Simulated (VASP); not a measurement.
Here is a VASP 6.6.1 calculation.

INCAR

```
ALGO = Normal
EDIFF = 1E-6
ENCUT = 600
GGA = PS
GGA_COMPAT = F
ISIF = 2
ISMEAR = 0
LASPH = T
LCHARG = T
LELF = T
LREAL = F
LVHAR = T
LWAVE = F
NBANDS = 12
NELM = 120
PREC = Accurate
SIGMA = 0.1
```

KPOINTS

```
k-points
0
Gamma
  20 20 20
```

File POSCAR:

```
Cu
1.0
   -1.4157857683      1.4157857683      1.4157857683
    1.4157857683     -1.4157857683      1.4157857683
    1.4157857683      1.4157857683     -1.4157857683
Cu
1
Direct
    0.0000000000      0.0000000000      0.0000000000
```

Potentials or basis: VASP PAW PBE potentials, release 64 (Cu).

Command:

```bash
$ cat potpaw_PBE.64/Cu/POTCAR > POTCAR
$ mpirun -np 1 vasp_std > vasp.out
```

Q: Estimate the band gap on the k mesh.

A: Zero (an odd number of electrons rules out a gap without spin polarisation).

Q: What does it give for the pressure?

A: 0.9 GPa.

Caveat: the PAW data sets were made with another functional, which shifts forces and pressure a little.

Timing: the PBEsol single point behind this took 32 s on one MPI rank of Intel Xeon 8481C. The host was shared, so the time is rough.
